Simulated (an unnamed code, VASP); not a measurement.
**Two plane-wave programs on InSb**

```xyz
2
Lattice="0.0000 3.2467 3.3113 3.2467 0.0000 3.3113 3.2467 3.2467 0.0000" Properties=species:S:1:pos:R:3 pbc="T T T"
In    0.0000    0.0000    0.0000
Sb    1.6234    1.6234    1.6557
```

Change from the starting cell: epitaxial_xy strain -1.0%.

Alike in both runs: task single point; functional r2SCAN; k mesh 6 × 6 × 6; occupations fermi-dirac, width 0.02 eV; no spin polarisation.

|  | VASP | unnamed code |
| --- | --- | --- |
| version | VASP 6.6.1 | unnamed code |
| potentials or method | VASP PAW PBE potentials, release 64 (In_d, Sb) | plane waves, PAW |
| plane-wave cutoff (eV) | 520 | 500 |
| valence electrons in the cell | 18 | 28 |

|  | VASP | unnamed code | unnamed code less VASP |
| --- | --- | --- | --- |
| pressure (GPa) | 0.4 | 0.4 | +0.02 |
| traceless stress, the component that is largest in VASP (GPa) | -0.41 | -0.41 | 0.000 |

VASP's potentials were made for PBE, not for r2SCAN. VASP's potentials hold 18 valence electrons a cell and the unnamed code's 28, so a difference there can come from the potentials and not from the codes.

Neither program's run includes spin-orbit coupling.

Cost of the runs:

|  | VASP | unnamed code |
| --- | --- | --- |
| wall time | not given | 11 s |
| run on | 1 core | 2 threads |
| processor | Intel Xeon 8259CL | Arm Neoverse N1 |
| launch command | `mpirun -np 1 vasp_std > vasp.out` | `dft run input.yaml --threads 2 --pin off --max-ram 2211MiB --backend cpu --events-out ev --progress --plain --runs-dir out` |

Each run was timed once on a host shared with other jobs, which can slow it. A run may also have computed things that aren't shown. The unnamed code was a development build. These times show the scale of the cost.
